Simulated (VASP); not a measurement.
Write the native input for VASP 6.6.1 that does the following.

| Property | Result |
| --- | --- |
| Task | single point |
| Functional | PBE |
| Potentials or basis | VASP PAW PBE potentials, release 64 (Sc_sv) |
| Cutoff | 520 eV |
| k mesh | 14 × 14 × 14 |
| Occupations | fermi-dirac, width 0.05 eV |
| Spin | collinear spin |
| Starting moments | [1.0] μB |
| Dipole correction | no |
| Further INCAR settings | ALGO = Normal; EDIFF = 1e-07; NBANDS = 16 |

The structure of Sc lies in POSCAR:

```
Sc
1.0
   -1.9091142268      1.9091142268      1.9091142268
    1.9091142268     -1.9091142268      1.9091142268
    1.9091142268      1.9091142268     -1.9091142268
Sc
1
Direct
    0.0000000000      0.0000000000      0.0000000000
```

This isn't the form of Sc at room conditions, which is hcp.

The input as run:

INCAR

```
  ALGO = Normal
  EDIFF = 1E-7
  ENCUT = 520
  GGA = PE
  ISIF = 2
  ISMEAR = -1
  ISPIN = 2
  LASPH = True
  LCHARG = False
  LMAXMIX = 4
  LORBIT = 11
  LREAL = False
  LWAVE = False
  MAGMOM = 1
  NBANDS = 16
  NELM = 150
  PREC = Accurate
  SIGMA = 0.05
```

KPOINTS

```
k-points
0
Gamma
  14 14 14
```

Potentials or basis: VASP PAW PBE potentials, release 64 (Sc_sv).

Run with:

```bash
$ cat potpaw_PBE.64/Sc_sv/POTCAR > POTCAR
$ mpirun -np 1 vasp_std > vasp.out
```

It gave:

The pressure is -4.9 GPa, the net moment is 0.00 μB per cell and the valence electrons inside the program's atomic spheres are Sc 9.26.

Caveat: the cell stands under tension.

Run time: 5.7 min on 1 thread of Intel Xeon 8259CL, on a shared host, peak memory 0.22 GiB.
